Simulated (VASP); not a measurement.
Rb, 7 atoms in the cell. The cell holds a slab with vacuum, 7 atoms: a = 5.590 Å, b = 4.841 Å, c = 43.716 Å, α = 90.00°, β = 90.00°, γ = 54.74°. 

* Program: VASP 6.6.1
* Task: single point
* Functional: PBEsol
* Potentials or basis: VASP PAW PBE potentials, release 64 (Rb_sv)
* Cutoff: 520 eV
* k mesh: 10 × 10 × 1
* Occupations: methfessel-paxton, width 0.1 eV
* Spin: no spin polarisation
* Dipole correction: yes
* Further INCAR settings: ALGO = Normal; EDIFF = 1e-07; NBANDS = 40

Potentials or basis: VASP PAW PBE potentials, release 64 (Rb_sv).

Run with:

```bash
$ cat potpaw_PBE.64/Rb_sv/POTCAR > POTCAR
$ mpirun -np 4 vasp_std > vasp.out
```

Hardware: 4 MPI ranks on AMD EPYC 7R43 64-Core Processor (Zen 3), with other jobs on the host.

**Question.** Estimate the wall time of this run.

**Answer.** It took 13 min on 4 MPI ranks on AMD EPYC 7R43 64-Core Processor (Zen 3) (shared host), peak memory 1.5 GiB a rank. Counts: scf iterations 21, k points 31.
